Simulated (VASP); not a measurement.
Wanted: the native input for a VASP 6.6.1 run.

```yaml
Task: single point
Functional: PBE
Potentials_or_basis: VASP PAW PBE potentials, release 64 (Ru_pv, Cl, Br)
Cutoff: 520 eV
k_mesh: 12 × 12 × 1
Occupations: fermi-dirac, width 0.02 eV
Spin: no spin polarisation
Dipole_correction: yes
Further_INCAR_settings: ALGO = Normal; EDIFF = 1e-06; NBANDS = 21
```

The structure of RuBrCl lies in POSCAR:

```
RuBrCl
1.0
    3.6954924252      0.0000000000      0.0000000000
   -1.8477462126      3.2003903197      0.0000000000
    0.0000000000      0.0000000000     29.9556252544
Ru Cl Br
1 1 1
Direct
    0.0000000000      0.0000000000      0.3011555061
    0.3333333333      0.6666666667      0.3423622980
    0.6666666667      0.3333333333      0.2578154103
```

These files were run (other wordings do the same):

INCAR

```
SYSTEM = RuBrCl
PREC = Accurate ; ENCUT = 520
EDIFF = 1E-6 ; ISMEAR = -1
SIGMA = 0.02 ; LREAL = .FALSE.
LASPH = .TRUE. ; NELM = 60
ALGO = Normal ; ISIF = 2
LWAVE = .FALSE. ; LCHARG = .TRUE.
LDIPOL = .TRUE. ; IDIPOL = 3
DIPOL = 0.5 0.5 0.300 ; GGA = PE
LELF = .TRUE. ; LVHAR = .TRUE.
LVACPOTAV = .TRUE. ; NBANDS = 21
```

KPOINTS

```
regular mesh
0
G
  12 12 1
  0 0 0
```

Potentials or basis: VASP PAW PBE potentials, release 64 (Ru_pv, Cl, Br).

Launch:

```bash
$ cat potpaw_PBE.64/Ru_pv/POTCAR potpaw_PBE.64/Cl/POTCAR potpaw_PBE.64/Br/POTCAR > POTCAR
$ mpirun -np 1 vasp_std > vasp.out
```

Results of the run:

```
Largest force          : 0.007 eV/Å
Band gap on the k mesh : 1.14 eV
```

It took 4.5 min on 1 thread of Oxide Virtual Turin-like Processor, with other jobs on the host, peak memory 0.49 GiB.
